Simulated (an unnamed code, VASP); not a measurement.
**Mo in VASP and in the unnamed code**

File INCAR:

```
  ALGO = Normal
  EDIFF = 1E-6
  ENCUT = 520
  GGA = PS
  ISIF = 2
  ISMEAR = 1
  LASPH = T
  LCHARG = F
  LREAL = F
  LWAVE = F
  NBANDS = 28
  NELM = 100
  PREC = Accurate
  SIGMA = 0.1
```

The input KPOINTS:

```
k-points
0
Gamma
  16 16 1
```

POSCAR

```
Mo
1.0
    2.7149896409      0.0000000000      0.0000000000
   -0.9049965470      2.5597167812      0.0000000000
    0.0000000000      0.0000000000     16.4335595180
Mo
3
Direct
    0.0000000000      0.0000000000      0.3651065366
    0.5000000000      0.5000000000      0.5000000000
    0.0000000000      0.0000000000      0.6348934634
```

Input for the unnamed code:

```yaml
crystal:
  lattice:
    - [2.7149896409, 0.0, 0.0]
    - [-0.904996547, 2.5597167812, 0.0]
    - [0.0, 0.0, 16.433559518]
  atoms:
    - { symbol: Mo, position: [0.0, 0.0, 0.3651065366] }
    - { symbol: Mo, position: [0.5, 0.5, 0.5] }
    - { symbol: Mo, position: [0.0, 0.0, 0.6348934634] }
scf:
  occupations: { method: methfessel_paxton, width: 0.1 }
output:
  forces: true
  stress: false
  eigenvalues: true
  write_density: true
  write_potential: true
  elf: true
  volumetric_format: npy
hamiltonian:
  xc: pbesol
kpoints:
  mp_grid: { grid: [16, 16, 1] }
```

Alike in both runs: task single point; functional PBEsol; k mesh 16 × 16 × 1; occupations methfessel-paxton of order 1, width 0.1 eV; no spin polarisation.

|  | VASP | unnamed code |
| --- | --- | --- |
| version | VASP 6.6.1 | unnamed code |
| potentials or method | VASP PAW PBE potentials, release 64 (Mo_sv) | scalar-relativistic, plane waves, PAW |
| plane-wave cutoff (eV) | 520 | 420 |
| valence electrons in the cell | 42 | 42 |

|  | VASP | unnamed code | unnamed code less VASP |
| --- | --- | --- | --- |
| gap on the k mesh at the Fermi level (eV) | none | none | - |
| rms of the force components (eV/Å) | 0.327 | 0.337 | +0.0100 |

VASP's potentials were made for PBE, not for PBEsol. Atom by atom the forces differ by 0.010 eV/Å (rms over components). A gap of «none» marks a metal or a gap that the smearing closes. The unnamed code's warnings: xc potential rough in thin density.

Time and hardware:

|  | VASP | unnamed code |
| --- | --- | --- |
| wall time | not given | 5.4 s |
| run on | 1 core | 4 threads |
| processor | AMD EPYC 7R43 (Zen 3) | Arm Neoverse V2 |
| launch command | `mpirun -np 1 vasp_std > vasp.out` | `dft run input.yaml --threads 4 --pin off --max-ram 12288MiB --backend cpu --events-out ev --progress --plain --runs-dir out` |

Each run was timed once on a host shared with other jobs, which can slow it. A time includes anything else that the run computed. The unnamed code was a development build. These times show the scale of the cost.
